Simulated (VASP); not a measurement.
# As16Ru7 (a cell with a defect) in VASP: single point with PBE

Aim: the single point of As16Ru7 (a cell with a defect) with PBE.

Everything below comes from runs of VASP 6.6.1. Logs are shortened: lines on timing, memory, paths and dates and some standing lists are left out, and cuts for length are marked.

## (1) The cell of the first run

The cell holds a defect, 23 atoms: a = 10.855 Å, b = 6.183 Å, c = 5.937 Å, α = 90.00°, β = 90.00°, γ = 90.00°.

## (2) Single point, PBE

Input file INCAR:

```
  PREC = Accurate
  ENCUT = 400
  EDIFF = 1E-6
  ISMEAR = -1
  SIGMA = 0.1
  LREAL = F
  LASPH = T
  NELM = 120
  ALGO = Normal
  ISIF = 2
  LWAVE = F
  LCHARG = T
  GGA = PE
  LELF = T
  LVHAR = T
  NBANDS = 106
  GGA_COMPAT = F
```

Input file KPOINTS:

```
regular mesh
0
Gamma
  2 2 3
```

Input file POSCAR:

```
As16Ru7
1.0
   10.8550040000      0.0000000000      0.0000000000
    0.0000000000      6.1829470000      0.0000000000
    0.0000000000      0.0000000000      5.9365640000
Ru As
7 16
Direct
   -0.0091251003     -0.0016985428      0.0019539922
    0.0124489130     -0.0194429938      0.4985087333
    0.2497330264      0.4992132393      0.8530762913
    0.5088133547      0.0021104823      0.0017343366
    0.7498540765      0.5004922410      0.2565236389
    0.4871392954      0.0212351812      0.4981750386
    0.7497696915      0.5005448049      0.7401867478
    0.0685838531      0.3641996284      0.0215436067
    0.4306770407      0.6360507376      0.0227033685
    0.3296882249      0.1483680840      0.2262047541
    0.1699264229      0.8531148658      0.2269620946
    0.1014556052      0.3510329298      0.4964263840
    0.3984918845      0.6504357873      0.4957268211
    0.3325524339      0.1411993342      0.7657414289
    0.1671021033      0.8587893443      0.7658470455
    0.5944545944      0.3612052634     -0.0022454066
    0.9050410299      0.6395387183     -0.0022118855
    0.8354826954      0.1328955270      0.2611345553
    0.6641960703      0.8682293411      0.2611766672
    0.5753225885      0.3877932319      0.4987174399
    0.9242823863      0.6137950075      0.4988031798
    0.8363825568      0.1335172370      0.7352190594
    0.6632826667      0.8676658558      0.7350324194
```

Potentials or basis: VASP PAW PBE potentials, release 64 (Ru_pv, As).

On the command line:

```bash
$ cat potpaw_PBE.64/Ru_pv/POTCAR potpaw_PBE.64/As/POTCAR > POTCAR
$ mpirun -np 1 vasp_std > vasp.out
```

OUTCAR:

```text
PREC = Accurate
   ENCUT = 400
   EDIFF = 1E-6
   ISMEAR = -1
   LREAL = F
   LASPH = T
   NELM = 120
   ISIF = 2
   GGA = PE

 ion  position               nearest neighbor table
   1  0.991  0.998  0.002-  17 2.41   8 2.42  18 2.43  22 2.45  11 2.52  15 2.52   2 2.96   2 3.00

   2  0.012  0.981  0.499-  15 2.43  21 2.46  11 2.48  12 2.49  22 2.55  18 2.56   1 2.96   1 3.00

   3  0.250  0.499  0.853-   8 2.36   9 2.36  14 2.44  15 2.45  12 2.81  13 2.83
   4  0.509  0.002  0.002-  16 2.41   9 2.42  19 2.43  23 2.45  14 2.52  10 2.52   6 2.96   6 3.00

   5  0.750  0.500  0.257-  17 2.44  16 2.44  18 2.46  19 2.46  20 2.48  21 2.48   7 2.87   7 3.07

   6  0.487  0.021  0.498-  14 2.43  20 2.46  10 2.48  13 2.49  23 2.56  19 2.56   4 2.96   4 3.00
[... 5 lines left out ...]
  10  0.330  0.148  0.226-   6 2.48  11 2.52   4 2.52  14 2.73
  11  0.170  0.853  0.227-   2 2.48  10 2.52   1 2.52  15 2.74
  12  0.101  0.351  0.496-   2 2.49  21 2.52   3 2.81   8 2.84
  13  0.398  0.650  0.496-   6 2.49  20 2.51   3 2.83   9 2.83
  14  0.333  0.141  0.766-   6 2.43   3 2.44  15 2.50   4 2.52  10 2.73
  15  0.167  0.859  0.766-   2 2.43   3 2.45  14 2.50   1 2.52  11 2.74
  16  0.594  0.361  0.998-   4 2.41   7 2.43   5 2.44   9 2.46
  17  0.905  0.640  0.998-   1 2.41   7 2.43   5 2.44   8 2.46
  18  0.835  0.133  0.261-   1 2.43   5 2.46  19 2.48   2 2.56  22 2.81
  19  0.664  0.868  0.261-   4 2.43   5 2.46  18 2.48   6 2.56  23 2.81
  20  0.575  0.388  0.499-   6 2.46   7 2.48   5 2.48  13 2.51
  21  0.924  0.614  0.499-   2 2.46   7 2.48   5 2.48  12 2.52
  22  0.836  0.134  0.735-   1 2.45   7 2.46  23 2.50   2 2.55  18 2.81
  23  0.663  0.868  0.735-   4 2.45   7 2.46  22 2.50   6 2.56  19 2.81

  LATTYP: Found a simple orthorhombic cell.
 ALAT       =     5.9365640000
 B/A-ratio  =     1.0415026268
 C/A-ratio  =     1.8284994485

  Lattice vectors:

 A1 = (   0.0000000000,   0.0000000000,  -5.9365640000)
 A2 = (   0.0000000000,   6.1829470000,   0.0000000000)
 A3 = (  10.8550040000,   0.0000000000,   0.0000000000)

Analysis of symmetry for initial positions (statically):
=====================================================================
 Subroutine PRICEL returns:
 Original cell was already a primitive cell.

 Routine SETGRP: Setting up the symmetry group for a
 simple orthorhombic supercell.

 Subroutine GETGRP returns: Found  1 space group operations
 (whereof  1 operations were pure point group operations)
 out of a pool of  8 trial point group operations.
[... 143 lines left out ...]
   NSW    =      0    number of steps for IOM
   IBRION =     -1    ionic relax: 0-MD 1-quasi-New 2-CG
   NFREE  =      0    steps in history (QN), initial steepest desc. (CG)
   ISIF   =      2    stress and relaxation
   ISYM   =      2    0-nonsym 1-usesym 2-fastsym
   POTIM  = 0.5000    time-step for ionic-motion
   TEBEG  =    0.0;   TEEND  =   0.0 temperature during run
   PSTRESS=    0.0 pullay stress
   NELECT =     178.0000    total number of electrons
   NUPDOWN=      -1.0000    fix difference up-down
   EMIN   =  10.00;   EMAX   =-10.00  energy-range for DOS
   EFERMI =   0.00;   METHOD = LEGACY
   ISMEAR =    -1;   SIGMA  =   0.10  broadening in eV -4-tet -1-fermi 0-gaus
   EFERMI_NEDOS =   21; number of points for ismear=-14 and -15
   IALGO  =     38    algorithm
   IMIX   =      4    mixing-type and parameters
     AMIX     =   0.40;   BMIX     =  1.00
     AMIX_MAG =   1.60;   BMIX_MAG =  1.00
  volume/ion in A,a.u.               =      17.32       116.90
  Fermi-wavevector in a.u.,A,eV,Ry     =   1.251492  2.364976 21.309870  1.566231
  Thomas-Fermi vector in A             =   2.385437
   LORBIT       =      0    0 simple, 1 ext, 2 COOP (PROOUT), +10 PAW based schemes
   GGA     = PE    functional components
   LHFCALC =     F    Hartree Fock is set to
   AEXX    =    0.0000 exact exchange contribution
   IVDW    =     0    specifies the selected vdW correction
   LEPSILON=     F    determine dielectric tensor
   LRPA    =     F    only Hartree local field effects (RPA)
 non-spin polarized calculation
  energy-cutoff  :      400.00
  volume of cell :      398.44
 maximum number of plane-waves:      7284
 NGX is ok and might be reduce to    72
   NGX = 35   NGY = 21   NGZ = 19

 number of electron     178.0000004 magnetization

 Free energy of the ion-electron system (eV)
  ---------------------------------------------------
  ext. energy  EPLUGINS =         0.00000000
  ---------------------------------------------------
  free energy    TOTEN  =      -144.05549276 eV

  energy without entropy =     -143.80399502  energy(sigma->0) =     -143.92974389

 E-fermi :   7.5870     XC(G=0): -11.4285

 val. band max:        7.5434439852   @ k =   0.5000   0.5000   0.3333
 cond. band min:       7.6323135308   @ k =   0.5000   0.0000   0.3333
 fundamental gap:      0.0888695457
 Fermi energy:         7.5869691388

 k-point     1 :       0.0000    0.0000    0.0000
  band No.  band energies     occupation
      1     -35.1924      2.00000
      2     -35.1919      2.00000
      3     -35.1773      2.00000
      4     -35.1193      2.00000
      5     -35.1183      2.00000
      6     -35.0923      2.00000
[... 821 lines left out ...]
    100       9.4152      0.00000
    101       9.6111      0.00000
 [bands above 101 left out]

------------------------ aborting loop because EDIFF is reached ----------------------------------------

  FORCE on cell =-STRESS in cart. coord.  units (eV):
  Direction    XX          YY          ZZ          XY          YZ          ZX
  --------------------------------------------------------------------------------------
  -------------------------------------------------------------------------------------
  Total       15.0716900      9.1946802      5.2403766      4.4442314      0.1421261     -0.0796480
  in kB       60.6054765     36.9731579     21.0723231     17.8709066      0.5715098     -0.3202764
  external PRESSURE =      39.5503192 kB  Pullay stress =       0.0000000 kB

 VOLUME and BASIS-vectors are now :
 -----------------------------------------------------------------------------
  energy-cutoff  :      400.00
  volume of cell :      398.44
      direct lattice vectors                 reciprocal lattice vectors
    10.855004000  0.000000000  0.000000000     0.092123411  0.000000000  0.000000000
     0.000000000  6.182947000  0.000000000     0.000000000  0.161735173  0.000000000
     0.000000000  0.000000000  5.936564000     0.000000000  0.000000000  0.168447607

 POSITION                                       TOTAL-FORCE (eV/Angst)
 -----------------------------------------------------------------------------------
     10.75595      6.17244      0.01160         0.106482      0.127100      0.136978
      0.13513      6.06273      2.95943        -0.088932      0.080809      0.079168
      2.71085      3.08661      5.06434         0.004280      0.053151     -2.321909
      5.52317      0.01305      0.01030        -0.108449     -0.114638      0.143072
      8.13967      3.09452      1.52287        -0.002761      0.000960      0.010148
      5.28790      0.13130      2.95745         0.092572     -0.114047      0.072046
[... 15 lines left out ...]
      9.07894      0.82553      4.36468         0.024837      0.044106      0.120070
      7.19994      5.36473      4.36357        -0.027262     -0.048092      0.119920
 -----------------------------------------------------------------------------------
    total drift:                               -0.000190     -0.000062      0.000459

  FREE ENERGIE OF THE ION-ELECTRON SYSTEM (eV)
  ---------------------------------------------------
  free  energy   TOTEN  =      -144.0554927615 eV

  energy  without entropy=     -143.8039950235  energy(sigma->0) =     -143.92974389
```

OSZICAR:

```text
N       E                     dE             d eps       ncg     rms          rms(c)
DAV:   1     0.129195057119E+04    0.12920E+04   -0.80862E+04  2024   0.128E+03
DAV:   2    -0.426947668594E+02   -0.13346E+04   -0.12844E+04  1928   0.349E+02
DAV:   3    -0.144040347621E+03   -0.10135E+03   -0.98182E+02  2092   0.822E+01
DAV:   4    -0.147287708711E+03   -0.32474E+01   -0.32131E+01  1960   0.137E+01
DAV:   5    -0.147387519432E+03   -0.99811E-01   -0.99593E-01  2328   0.222E+00    0.326E+01
DAV:   6    -0.145816912352E+03    0.15706E+01   -0.23839E+01  2016   0.187E+01    0.119E+01
DAV:   7    -0.145507705342E+03    0.30921E+00   -0.19160E+01  2000   0.174E+01    0.135E+01
DAV:   8    -0.144707523993E+03    0.80018E+00   -0.70475E+00  2040   0.105E+01    0.713E+00
DAV:   9    -0.144056267361E+03    0.65126E+00   -0.22287E+00  2200   0.674E+00    0.146E+00
DAV:  10    -0.144062416459E+03   -0.61491E-02   -0.21906E-01  2008   0.185E+00    0.888E-01
DAV:  11    -0.144056305502E+03    0.61110E-02   -0.49607E-02  2086   0.108E+00    0.496E-01
DAV:  12    -0.144055772264E+03    0.53324E-03   -0.11980E-02  2032   0.503E-01    0.232E-01
DAV:  13    -0.144055672967E+03    0.99297E-04   -0.32863E-03  2120   0.325E-01    0.159E-01
DAV:  14    -0.144055493250E+03    0.17972E-03   -0.75753E-04  2120   0.162E-01    0.694E-02
DAV:  15    -0.144055494584E+03   -0.13342E-05   -0.22302E-04  1944   0.576E-02    0.140E-02
DAV:  16    -0.144055493143E+03    0.14408E-05   -0.19185E-05  1824   0.183E-02    0.763E-03
DAV:  17    -0.144055492761E+03    0.38142E-06   -0.39414E-06  1632   0.119E-02
   1 F= -.14405549E+03 E0= -.14392974E+03  d E =-.251498E+00
```

stdout:

```text
POSCAR found type information on POSCAR RuAs
 POSCAR found :  2 types and      23 ions
 scaLAPACK will be used
 -----------------------------------------------------------------------------
|                                                                             |
|                                                                             |
|     You have a (more or less) 'large supercell' and for larger cells it     |
|     might be more efficient to use real-space projection operators.         |
|     Therefore, try LREAL= Auto in the INCAR file.                           |
|     Mind: For very accurate calculation, you might also keep the            |
|     reciprocal projection scheme (i.e. LREAL=.FALSE.).                      |
|                                                                             |
 -----------------------------------------------------------------------------

 LDA part: xc-table for (Slater+PW92), standard interpolation
 POSCAR, INCAR and KPOINTS ok, starting setup
 FFT: planning ... GRIDC
 FFT: planning ... GRID_SOFT
 FFT: planning ... GRID
 WAVECAR not read
 entering main loop
```

It took 9.5 min on 1 thread of Oxide Virtual Turin-like, shared host; peak memory 0.38 GiB.

What came out:

```
Free energy            : -144.0555 eV
Pressure               : 4.0 GPa
Largest force          : 2.323 eV/Å
Band gap on the k mesh : 0.01 eV
```

Forces on the atoms (eV/Å):
```
Ru   0.106  0.127  0.137
Ru  -0.089  0.081  0.079
Ru   0.004  0.053 -2.322
Ru  -0.108 -0.115  0.143
Ru  -0.003  0.001  0.010
Ru   0.093 -0.114  0.072
Ru   0.001  0.000  0.149
As   0.458  0.159  0.481
As  -0.457 -0.150  0.487
As   0.023 -0.092  0.155
As  -0.030  0.089  0.152
As  -0.062  0.140  0.033
As   0.045 -0.139  0.022
As   0.111 -0.221 -0.089
As  -0.115  0.201 -0.077
As  -0.098 -0.068  0.065
As   0.110  0.071  0.062
As   0.001  0.036  0.021
As   0.002 -0.039  0.017
As   0.080 -0.112  0.081
As  -0.070  0.099  0.083
As   0.025  0.044  0.120
As  -0.027 -0.048  0.120
```

Caveat: the k points lie up to 0.51 Å⁻¹ apart; the smearing spreads over this small gap.

The gap in the log of VASP goes by the Fermi energy; the results here count the filled bands.